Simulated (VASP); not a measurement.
# InGa2N3 (Cmc2_1) in VASP: notebook, part 2 of 3

VASP 6.6.1. Earlier steps stand in the parts before.

## (3) Single point, PBE (12.64 Å³/atom)

The input, INCAR:

```
PREC = Accurate ; ENCUT = 520
EDIFF = 1E-6 ; ISMEAR = 0
SIGMA = 0.02 ; LREAL = False
LASPH = True ; NELM = 80
ALGO = Normal ; ISIF = 2
LWAVE = False ; LCHARG = False
GGA = PE ; NBANDS = 66
```

The input, KPOINTS:

```
regular mesh
0
Gamma
  6 6 6
```

The input, POSCAR:

```
InGa2N3
1.0
    4.9604055506     -2.8611295977      0.0000000000
    4.9604055506      2.8611295977      0.0000000000
    0.0000000000      0.0000000000      5.3427169754
In Ga N
2 4 6
Direct
    0.3251538976      0.6748461024      0.9897026970
    0.6748461024      0.3251538976      0.4897026970
    0.0069812962      0.3338869090      0.9925859641
    0.6661130910      0.9930187038      0.9925859641
    0.9930187038      0.6661130910      0.4925859641
    0.3338869090      0.0069812962      0.4925859641
    0.0265961354      0.3336437264      0.3589597062
    0.6663562736      0.9734038646      0.3589597062
    0.9734038646      0.6663562736      0.8589597062
    0.3336437264      0.0265961354      0.8589597062
    0.3078374144      0.6921625856      0.3952069626
    0.6921625856      0.3078374144      0.8952069626
```

Potentials or basis: VASP PAW PBE potentials, release 64 (In_d, Ga_d, N).

Command:

```console
> cat potpaw_PBE.64/In_d/POTCAR potpaw_PBE.64/Ga_d/POTCAR potpaw_PBE.64/N/POTCAR > POTCAR
> mpirun -np 1 vasp_std > vasp.out
```

OUTCAR:

```text
PREC = Accurate
   ENCUT = 520
   EDIFF = 1E-6
   ISMEAR = 0
   LREAL = False
   LASPH = True
   NELM = 80
   ISIF = 2
   GGA = PE

 ion  position               nearest neighbor table
   1  0.325  0.675  0.990-   9 2.16  10 2.16  12 2.16  11 2.17   3 3.27   4 3.27   4 3.27   3 3.27
                             6 3.28   5 3.28   6 3.31   5 3.31   2 3.34   2 3.34   4 3.38   3 3.38
   2  0.675  0.325  0.490-   7 2.16   8 2.16  11 2.16  12 2.17   6 3.27   5 3.27   6 3.27   5 3.27
                             4 3.28   3 3.28   4 3.31   3 3.31   1 3.34   1 3.34   6 3.38   5 3.38
   3  0.007  0.334  0.993-   9 1.95  10 1.95  12 1.95   7 1.96   1 3.27   1 3.27   2 3.28   2 3.31
                             1 3.38
   4  0.666  0.993  0.993-  10 1.95   9 1.95  12 1.95   8 1.96   1 3.27   1 3.27   2 3.28   2 3.31
                             1 3.38
   5  0.993  0.666  0.493-   7 1.95   8 1.95  11 1.95   9 1.96   2 3.27   2 3.27   1 3.28   1 3.31
                             2 3.38
   6  0.334  0.007  0.493-   8 1.95   7 1.95  11 1.95  10 1.96   2 3.27   2 3.27   1 3.28   1 3.31
                             2 3.38
   7  0.027  0.334  0.359-   5 1.95   6 1.95   3 1.96   2 2.16
[... 1879 lines left out ...]
------------------------ aborting loop because EDIFF is reached ----------------------------------------

  FORCE on cell =-STRESS in cart. coord.  units (eV):
  Direction    XX          YY          ZZ          XY          YZ          ZX
  --------------------------------------------------------------------------------------
  -------------------------------------------------------------------------------------
  Total        4.9121638      4.9048774      4.8904616      0.0000000      0.0000000      0.0000000
  in kB       51.8963178     51.8193379     51.6670368      0.0000000      0.0000000      0.0000000
  external PRESSURE =      51.7942308 kB  Pullay stress =       0.0000000 kB

 VOLUME and BASIS-vectors are now :
 -----------------------------------------------------------------------------
  energy-cutoff  :      520.00
  volume of cell :      151.65
      direct lattice vectors                 reciprocal lattice vectors
     4.960405551 -2.861129598  0.000000000     0.100798210 -0.174756152  0.000000000
     4.960405551  2.861129598  0.000000000     0.100798210  0.174756152  0.000000000
     0.000000000  0.000000000  5.342716975     0.000000000  0.000000000  0.187170686

 POSITION                                       TOTAL-FORCE (eV/Angst)
 -----------------------------------------------------------------------------------
      4.96041      1.00051      5.28770         0.000000     -0.002026     -0.007611
      4.96041     -1.00051      2.61634         0.000000      0.002026     -0.007611
      1.69084      0.93532      5.30311         0.001671      0.000754      0.004666
      8.22997      0.93532      5.30311        -0.001671      0.000754      0.004666
      8.22997     -0.93532      2.63175        -0.001671     -0.000754      0.004666
      1.69084     -0.93532      2.63175         0.001671     -0.000754      0.004666
      1.78694      0.87850      1.91782         0.014158     -0.008681     -0.009836
      8.13388      0.87850      1.91782        -0.014158     -0.008681     -0.009836
      8.13388     -0.87850      4.58918        -0.014158      0.008681     -0.009836
      1.78694     -0.87850      4.58918         0.014158      0.008681     -0.009836
      4.96041      1.09960      2.11148         0.000000      0.015174      0.017949
      4.96041     -1.09960      4.78284         0.000000     -0.015174      0.017949
 -----------------------------------------------------------------------------------
    total drift:                                0.000000     -0.000000     -0.004266

  FREE ENERGIE OF THE ION-ELECTRON SYSTEM (eV)
  ---------------------------------------------------
  free  energy   TOTEN  =       -69.8313816331 eV

  energy  without entropy=      -69.8313816331  energy(sigma->0) =      -69.83138163
```

OSZICAR:

```text
N       E                     dE             d eps       ncg     rms          rms(c)
DAV:   1     0.142136252865E+04    0.14214E+04   -0.47545E+04  7530   0.282E+03
DAV:   2     0.271440780164E+03   -0.11499E+04   -0.10932E+04  6880   0.779E+02
DAV:   3    -0.460626815194E+02   -0.31750E+03   -0.30349E+03  7880   0.281E+02
DAV:   4    -0.807213596452E+02   -0.34659E+02   -0.34072E+02  8848   0.942E+01
DAV:   5    -0.824982946556E+02   -0.17769E+01   -0.17646E+01  9768   0.222E+01    0.215E+01
DAV:   6    -0.692907045931E+02    0.13208E+02   -0.44594E+01 12510   0.596E+01    0.139E+01
DAV:   7    -0.699145784774E+02   -0.62387E+00   -0.78517E+00  7968   0.129E+01    0.500E+00
DAV:   8    -0.698457905670E+02    0.68788E-01   -0.44517E-01 10346   0.597E+00    0.325E+00
DAV:   9    -0.698291885906E+02    0.16602E-01   -0.10863E-01 12024   0.539E+00    0.459E-01
DAV:  10    -0.698303672872E+02   -0.11787E-02   -0.22938E-02 10322   0.143E+00    0.409E-01
DAV:  11    -0.698310325702E+02   -0.66528E-03   -0.37557E-03 11128   0.551E-01    0.257E-01
DAV:  12    -0.698312993189E+02   -0.26675E-03   -0.58359E-04 11562   0.306E-01    0.920E-02
DAV:  13    -0.698313847437E+02   -0.85425E-04   -0.32500E-04  8096   0.175E-01    0.596E-02
DAV:  14    -0.698313846066E+02    0.13712E-06   -0.86283E-05  9632   0.838E-02    0.332E-02
DAV:  15    -0.698313809357E+02    0.36709E-05   -0.10860E-05  8408   0.437E-02    0.925E-03
DAV:  16    -0.698313816331E+02   -0.69739E-06   -0.83832E-06  8080   0.254E-02
   1 F= -.69831382E+02 E0= -.69831382E+02  d E =-.434892E-30
```

It took 14 min on 1 thread of Intel Xeon (Emerald Rapids), shared host; peak memory 0.56 GiB.

What came out:

* Free energy: -69.8314 eV
* Pressure: 5.2 GPa
* Largest force: 0.024 eV/Å
* Band gap on the k mesh: 1.03 eV

Forces on the atoms (eV/Å):
```
In   0.000 -0.002 -0.008
In   0.000  0.002 -0.008
Ga   0.002  0.001  0.005
Ga  -0.002  0.001  0.005
Ga  -0.002 -0.001  0.005
Ga   0.002 -0.001  0.005
N    0.014 -0.009 -0.010
N   -0.014 -0.009 -0.010
N   -0.014  0.009 -0.010
N    0.014  0.009 -0.010
N    0.000  0.015  0.018
N    0.000 -0.015  0.018
```

Caveat: the cell stands under pressure; spin-orbit coupling is left out, which moves the levels of the heavy elements.

(Continued in part 3 of 3.)
